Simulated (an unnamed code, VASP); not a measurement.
**Cr: VASP beside the unnamed code**

Contents of INCAR:

```
ALGO = Normal
EDIFF = 1E-6
ENCUT = 520
ISIF = 2
ISMEAR = -1
ISPIN = 2
LASPH = True
LCHARG = False
LMAXMIX = 4
LORBIT = 11
LREAL = False
LWAVE = False
MAGMOM = 1.45 -1.45
NBANDS = 23
NELM = 150
PREC = Accurate
SIGMA = 0.05
```

The input KPOINTS:

```
k-points
0
Gamma
  12 12 12
```

The input POSCAR:

```
Cr
1.0
    0.0000000000      2.5705183986      2.5705183986
    2.5705183986      0.0000000000      2.5705183986
    2.5705183986      2.5705183986      0.0000000000
Cr
2
Direct
    0.1250000000      0.1250000000      0.1250000000
    0.8750000000      0.8750000000      0.8750000000
```

Input for the unnamed code:

```yaml
crystal:
  lattice:
    - [0.0, 2.5705183986, 2.5705183986]
    - [2.5705183986, 0.0, 2.5705183986]
    - [2.5705183986, 2.5705183986, 0.0]
  atoms:
    - { symbol: Cr, position: [0.125, 0.125, 0.125], spin: 1.45 }
    - { symbol: Cr, position: [0.875, 0.875, 0.875], spin: -1.45 }
hamiltonian:
  xc: lda
  pseudopotentials:
    kind: paw
    paw:
      Cr: "pseudopotentials/Cr.paw"
basis:
  ecutwfc: 420
  fft_grid_basis: typed
kpoints:
  mp_grid: { grid: [12, 12, 12], shift: [0, 0, 0] }
magnetization:
  spin_polarized: true
scf:
  occupations: { method: fermi_dirac, width: 0.05 }
  lower_state_search: "off"
output:
  stress: true
  write_density: true
  write_potential: true
  elf: true
  volumetric_format: npy
```

Alike in both runs: task single point; functional LDA; k mesh 12 × 12 × 12; occupations fermi-dirac, width 0.05 eV; collinear spin.

```csv
,VASP,unnamed code
version,VASP 6.6.1,unnamed code
potentials or method,"VASP PAW LDA potentials, release 64 (Cr_pv), cutoff 520 eV","plane waves (420 eV) with PAW, scalar-relativistic"
valence electrons in the cell,24,28
```

|  | VASP | unnamed code | unnamed code less VASP |
| --- | --- | --- | --- |
| pressure (GPa) | -6.0 | -5.0 | +0.93 |
| net moment per atom (μB) | 0.00 | 0.00 | 0.000 |
| size of the moment on the site where the two differ most (μB) | 1.81 | 1.79 | -0.029 |

LDA's correlation is that of Perdew and Zunger in VASP and of Perdew and Wang (1992) in the unnamed code. Site moments also hang on the region over which each program counts them. VASP's potentials hold 24 valence electrons a cell and the unnamed code's 28, so a difference there can come from the potentials and not from the codes.

Cost of the runs:

|  | VASP | unnamed code |
| --- | --- | --- |
| wall time | not given | 8.2 s |
| run on | 1 core | 2 threads |
| processor | Intel Xeon Platinum 8488C (Sapphire Rapids) | Arm Neoverse V1 |
| launch command | `mpirun -np 1 vasp_std > vasp.out` | not recorded |

Each run was timed once on a host shared with other jobs, which can slow it. A run may also have computed things that aren't shown. The unnamed code was a development build.
